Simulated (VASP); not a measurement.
# InP: single point with PBEsol

InP:

```
In P
1.0
     0.00000    2.93907    2.93907
     2.93907    0.00000    2.93907
     2.93907    2.93907    0.00000
In P
1 1
Direct
  0.00000 0.00000 0.00000
  0.25000 0.25000 0.25000
```

```
Program                : VASP 6.6.1
Task                   : single point
Functional             : PBEsol
Potentials or basis    : VASP PAW PBE potentials, release 64 (In_d, P)
Cutoff                 : 500 eV
k mesh                 : 10 × 10 × 10
Occupations            : gaussian, width 0.02 eV
Spin                   : no spin polarisation
Dipole correction      : no
Further INCAR settings : ALGO = Normal; EDIFF = 1e-06; NBANDS = 16
```

The pressure is 0.0 GPa and the band gap on the k mesh is 0.57 eV.

Levels at points of the mesh, in eV from the valence-band top:
| k point | band 7 | band 8 | band 9 | band 10 | band 11 | band 12 |
| --- | --- | --- | --- | --- | --- | --- |
| (0.00, 0.00, 0.00) | 0.00 | 0.00 | 0.00 | 0.57 | 4.02 | 4.02 |
| (0.50, 0.00, 0.00) | -5.75 | -0.97 | -0.97 | 1.38 | 4.74 | 4.74 |
| (0.50, 0.50, 0.00) | -5.78 | -2.32 | -2.32 | 1.65 | 2.17 | 9.04 |

Run time: 39 s on 1 thread of Intel(R) Xeon(R) Platinum 8259CL CPU @ 2.50GHz (Skylake/Cascade Lake), with other jobs on the host, peak memory 0.18 GiB.

Caveat: semilocal functionals underestimate gaps, and a narrow one can read as zero; the PAW data sets were made with another functional, which shifts forces and pressure a little; spin-orbit coupling is left out, which moves the levels of the heavy elements.
